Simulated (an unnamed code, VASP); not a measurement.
# One calculation of BiPt, two programs

```
Bi Pt
1.0
     4.25668    0.00000    0.00000
    -2.12834    3.68639    0.00000
     0.00000    0.00000    5.41580
Bi Pt
2 2
Direct
  0.33333 0.66667 0.25000
  0.66667 0.33333 0.75000
  0.00000 0.00000 0.00000
  0.00000 0.00000 0.50000
```

Change from the starting cell: volume scaled by 0.96, PAW files.

Alike in both runs: task electric field gradients; functional LDA; k mesh 9 × 9 × 6; occupations fermi-dirac, width 0.05 eV; no spin polarisation.

|  | VASP | unnamed code |
| --- | --- | --- |
| version | VASP 6.6.1 | unnamed code |
| potentials or method | VASP PAW LDA potentials, release 64 (Bi_d, Pt_sv_GW) | PAW with the unnamed code's default frozen-core files, scalar-relativistic |
| plane-wave cutoff (eV) | 430 | 420 |
| valence electrons in the cell | 66 | 66 |

|  | VASP | unnamed code | unnamed code less VASP |
| --- | --- | --- | --- |
| size of Vzz on the site where it differs most (V/Å²) | 181.4 | 118.8 | -62.56 |

LDA's correlation is that of Perdew and Zunger in VASP and of Perdew and Wang (1992) in the unnamed code.

Spin-orbit coupling is off throughout.

Time and hardware:

- unnamed code: 9.6 s of wall time on 1 thread of an Arm Neoverse V2, started by `dft run input.yaml --threads 1 --pin off --max-ram 4096MiB --backend cpu --events-out ev --progress --plain --runs-dir out`.

Each run was timed once on a shared host, so it is rough. A time includes anything else that the run computed. The unnamed code was a development build. These times show the scale of the cost.
